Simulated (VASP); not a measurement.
Input of a VASP 6.6.1 run:

File INCAR:

```
SYSTEM = NiO2
ALGO = Normal
EDIFF = 1E-6
ENCUT = 700
GGA = PS
GGA_COMPAT = .FALSE.
ISIF = 2
ISMEAR = 0
LASPH = .TRUE.
LCHARG = .TRUE.
LELF = .TRUE.
LREAL = .FALSE.
LVHAR = .TRUE.
LWAVE = .FALSE.
NBANDS = 22
NELM = 120
PREC = Accurate
SIGMA = 0.05
```

KPOINTS

```
k-points
0
G
  12 12 6
  0 0 0
```

The input POSCAR:

```
NiO2
1.0
    2.8028105550      0.0000000000      0.0000000000
   -1.4014052775      2.4273051426      0.0000000000
    0.0000000000      0.0000000000      4.9060395955
Ni O
1 2
Direct
    0.0000000000      0.0000000000      0.5000000000
    0.6666666667      0.3333333333      0.6625222406
    0.3333333333      0.6666666667      0.3374777594
```

Potentials or basis: VASP PAW PBE potentials, release 64 (Ni_sv_GW, O).

Command:

```sh
$ cat potpaw_PBE.64/Ni_sv_GW/POTCAR potpaw_PBE.64/O/POTCAR > POTCAR
$ mpirun -np 1 vasp_std > vasp.out
```

Problem. Predict the pressure.

Solution. 17.5 GPa.

Problem. Predict the band gap on the k mesh.

Solution. 0.97 eV (least direct gap 1.47 eV).

Problem. Estimate the largest force.

Solution. 2.696 eV/Å.

Stress tensor (GPa, compression positive):
```
16.57  0.00  0.00
 0.00 16.57  0.00
 0.00  0.00 19.35
```

Caveat: the cell stands under pressure; the PAW data sets were made with another functional, which shifts forces and pressure a little; the run has no spin polarisation. Spin polarisation is off, so any magnetic state and its effect on volume and gap are missing.

The PBEsol single point behind this (3 atoms in its input) needed 2.4 min of wall time on one MPI rank of Intel Xeon Platinum 8375C (Ice Lake). The host was shared with other jobs.
